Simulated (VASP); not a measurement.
A run of VASP 6.6.1 is set up as follows.

File INCAR:

```
PREC = Accurate
ENCUT = 520
EDIFF = 1E-7
ISMEAR = -1
SIGMA = 0.01
LREAL = False
LASPH = True
NELM = 150
ALGO = Normal
ISIF = 2
LWAVE = False
LCHARG = True
MAGMOM = 0 0 0 0 0 0
LORBIT = 11
LSORBIT = True
GGA_COMPAT = False
LORBMOM = True
GGA = PS
LVHAR = True
NBANDS = 30
```

Contents of KPOINTS:

```
Automatic mesh
0
Gamma
  8 8 8
```

Contents of POSCAR:

```
GaAs
1.0
    0.0000000000      2.8290523326      2.8290523326
    2.8290523326      0.0000000000      2.8290523326
    2.8290523326      2.8290523326      0.0000000000
Ga As
1 1
Direct
   -0.0017673763     -0.0017673763     -0.0017673763
    0.7500000000      0.7500000000      0.7500000000
```

Potentials or basis: VASP PAW PBE potentials, release 64 (Ga_d, As).

Command:

```sh
$ cat potpaw_PBE.64/Ga_d/POTCAR potpaw_PBE.64/As/POTCAR > POTCAR
$ mpirun -np 1 vasp_ncl > vasp.out
```

Question: Predict the pressure.

Answer: 0.2 GPa.

Question: What does it give for the net moment?

Answer: 0.00 μB per cell.

Moments on the atoms (μB; x, y, z):
```
Ga  0.00 0.00 0.00
As  0.00 0.00 0.00
```

Caveat: the cell differs from its parent crystal (atom 1 moved by [-0.01, -0.01, -0.01] A); the PAW data sets were made with another functional, which shifts forces and pressure a little.

Run time: the PBEsol single point with spin-orbit coupling behind this (2 atoms in its input) took 4.4 min (wall time) on one MPI rank of Intel Xeon Platinum 8375C (Ice Lake). The host was shared with other jobs.
